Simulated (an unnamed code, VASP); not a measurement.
## Two plane-wave programs on MgSi2N2

File INCAR:

```
SYSTEM = MgSi2N2
  ALGO = Normal
  EDIFF = 1E-7
  ENCUT = 520
  GGA = PE
  ISIF = 2
  ISMEAR = 0
  ISPIN = 2
  LASPH = .True.
  LCHARG = .False.
  LORBIT = 11
  LREAL = .False.
  LWAVE = .False.
  MAGMOM = 0 0 0 1 1
  NBANDS = 22
  NELM = 150
  PREC = Accurate
  SIGMA = 0.1
```

KPOINTS

```
k-points
0
Gamma
  6 6 4
  0 0 0
```

File POSCAR:

```
MgSi2N2
1.0
    1.6694798025     -4.0647581324      0.0000000000
    1.6694798025      4.0647581324      0.0000000000
    0.0000000000      0.0000000000      5.4323017717
Mg Si N
1 2 2
Direct
    0.5000000000      0.5000000000      0.5000000000
    0.1496945173      0.8503054827      0.0000000000
    0.8503054827      0.1496945173      0.0000000000
    0.0000000000      0.0000000000      0.2404308763
    0.0000000000      0.0000000000      0.7595691237
```

Input for the unnamed code:

```yaml
crystal:
  lattice:
    - [1.6694798025, -4.0647581324, 0.0]
    - [1.6694798025, 4.0647581324, 0.0]
    - [0.0, 0.0, 5.4323017717]
  atoms:
    - { symbol: Mg, position: [0.5, 0.5, 0.5] }
    - { symbol: Si, position: [0.1496945173, 0.8503054827, 0.0] }
    - { symbol: Si, position: [0.8503054827, 0.1496945173, 0.0] }
    - { symbol: "N", position: [0.0, 0.0, 0.2404308763], spin: 1.0 }
    - { symbol: "N", position: [0.0, 0.0, 0.7595691237], spin: 1.0 }
basis:
  ecutwfc: 420
kpoints:
  mp_grid: { grid: [6, 6, 4] }
hamiltonian:
  xc: pbe
scf:
  occupations: { method: gaussian, width: 0.1 }
  lower_state_search: "off"
output:
  forces: true
  stress: true
  eigenvalues: true
  populations: true
magnetization:
  spin_polarized: true
```

Alike in both runs: task single point; functional PBE; k mesh 6 × 6 × 4; occupations gaussian, width 0.1 eV; collinear spin.

|  | VASP | unnamed code |
| --- | --- | --- |
| version | VASP 6.6.1 | unnamed code |
| potentials or method | VASP PAW PBE potentials, release 64 (Mg, Si, N) | scalar-relativistic, plane waves, PAW |
| plane-wave cutoff (eV) | 520 | 420 |
| valence electrons in the cell | 20 | 28 |

The unnamed code gave:

```
gap on the k mesh at the Fermi level (eV)                     : none
pressure (GPa)                                                : 0.0
traceless stress, the component that is largest in VASP (GPa) : -0.01
rms of the force components (eV/Å)                            : 0.004
net moment per atom (μB)                                      : 0.00
```

Problem. What did VASP give for the same quantities?

Solution. gap on the k mesh at the Fermi level (eV): none; pressure (GPa): -0.1; traceless stress, the component that is largest in VASP (GPa): 0.06; rms of the force components (eV/Å): 0.014; net moment per atom (μB): 0.00.

Atom by atom the forces differ by 0.010 eV/Å (rms over components). A gap of «none» marks a metal or a gap that the smearing closes. VASP's potentials hold 20 valence electrons a cell and the unnamed code's 28, so a difference there can come from the potentials and not from the codes. The unnamed code's warnings: seeded moment not kept.

Run times:

- unnamed code: 23 s of wall time on 1 thread of an AMD EPYC (Zen 3), started by `dft run input.yaml --threads 1 --pin off --max-ram 2560MiB --backend cpu --events-out ev --progress --plain --runs-dir out`.

Each time is that of a single run on a shared host, so it is rough. A time includes anything else that the run computed. The unnamed code was a development build. These times show the scale of the cost.
